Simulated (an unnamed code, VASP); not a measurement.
## Two plane-wave programs on AlMoW3

```xyz
5
Lattice="-1.6170 1.6170 7.5737 1.6170 -1.6170 7.5737 1.6170 1.6170 -7.5737" Properties=species:S:1:pos:R:3 pbc="T T T"
Al    0.0000    0.0000    7.5734
Mo    0.0000    0.0000    4.6193
W     0.0000    0.0000   10.5344
W     0.0000    0.0000    1.5368
W     0.0000    0.0000   13.6047
```

Change from the starting cell: the structure that the rattled cell fell into.

Alike in both runs: functional PBE; k mesh 14 × 14 × 14; occupations gaussian, width 0.1 eV; no spin polarisation.

The unnamed code relaxed the structure, and its values are those at the end. VASP's run is a single point on that final structure, the one shown.

|  | VASP | unnamed code |
| --- | --- | --- |
| version | VASP 6.6.1 | unnamed code |
| potentials or method | VASP PAW PBE potentials, release 64 (Al, Mo_sv, W_sv) | scalar-relativistic, plane waves, PAW |
| plane-wave cutoff (eV) | 500 | 420 |
| valence electrons in the cell | 59 | 59 |

VASP gave:

```
gap on the k mesh at the Fermi level (eV) : none
pressure (GPa)                            : 0.4
rms of the force components (eV/Å)        : 0.011
```

**Question.** What did the unnamed code give for the same quantities?

**Answer.** gap on the k mesh at the Fermi level (eV): none; pressure (GPa): 0.0; rms of the force components (eV/Å): 0.000.

A gap of «none» marks a metal or a gap that the smearing closes.

Neither program's run includes spin-orbit coupling.

How long it took:

|  | unnamed code | VASP |
| --- | --- | --- |
| wall time | 11 min | not given |
| run on | 1 thread | 8 cores (one MPI rank each) |
| processor | Arm Neoverse N1 | Intel Xeon Platinum 8259CL (Skylake/Cascade Lake) |
| launch command | `dft run input.yaml --threads 1 --pin off --max-ram 2560MiB --backend cpu --events-out ev --progress --plain --runs-dir out` | `mpirun -np 8 vasp_std > vasp.out` |

Each time is that of a single run on a host shared with other jobs, which can slow it. The unnamed code's time covers its whole relaxation, of 6 steps. The unnamed code was a development build. These times show the scale of the cost.
